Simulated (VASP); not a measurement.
Wanted: the native input for a VASP 6.6.1 run.

```
Task                   : single point
Functional             : PBE
Potentials or basis    : VASP PAW PBE potentials, release 64 (Si)
Cutoff                 : 400 eV
k mesh                 : 2 × 2 × 2
Occupations            : fermi-dirac, width 0.02 eV
Spin                   : no spin polarisation
Dipole correction      : no
Further INCAR settings : ALGO = Normal; EDIFF = 1e-06; NBANDS = 48
```

The structure of Si (a cell with a defect) lies in POSCAR:

```
Si
1.0
    0.0000000000      5.4300000000      5.4300000000
    5.4300000000      0.0000000000      5.4300000000
    5.4300000000      5.4300000000      0.0000000000
Si
17
Direct
    0.0351381215     -0.0215469613      0.0022467772
    0.0958655617      0.1560128913      0.1278176796
    0.0163904236      0.0160220994      0.5054880295
    0.1374677716      0.1492173112      0.6291988950
    0.0180018416      0.5118876611     -0.0558103131
    0.1651473297      0.5948895028      0.1024033149
    0.0050828729      0.5062062615      0.4720073665
    0.1507366483      0.6417863720      0.5702578269
    0.4685082873      0.0596132597     -0.0014917127
    0.6743462247      0.0679926335      0.1483241252
    0.5097145488     -0.0269889503      0.5320902394
    0.6412430939      0.1258839779      0.6253314917
    0.5250828729      0.4379926335      0.0449907919
    0.3924125230      0.7208471455      0.1946224678
    0.5334898711      0.4985174954      0.5191436464
    0.6257366483      0.6331767956      0.6743922652
    0.7531952118      0.6889594843      0.1659208103
```

One way to write it, as run:

INCAR

```
SYSTEM = Si
PREC = Accurate ; ENCUT = 400
EDIFF = 1E-6 ; ISMEAR = -1
SIGMA = 0.02 ; LREAL = .FALSE.
LASPH = .TRUE. ; NELM = 120
ALGO = Normal ; ISIF = 2
LWAVE = .FALSE. ; LCHARG = .FALSE.
GGA = PE ; NBANDS = 48
GGA_COMPAT = .FALSE.
```

KPOINTS

```
regular mesh
0
G
  2 2 2
  0 0 0
```

Potentials or basis: VASP PAW PBE potentials, release 64 (Si).

Launch:

```sh
$ cat potpaw_PBE.64/Si/POTCAR > POTCAR
$ mpirun -np 1 vasp_std > vasp.out
```

It gave:

| Quantity | Value |
| --- | --- |
| Pressure | 3.5 GPa |
| Largest force | 3.401 eV/Å |
| Band gap on the k mesh | zero (bands 34 and 35 overlap by 0.48 eV) |

Caveat: the k points lie up to 0.50 Å⁻¹ apart.

Run time: 2.1 min on 1 thread of Intel Xeon 8481C, on a shared host, peak memory 0.34 GiB.
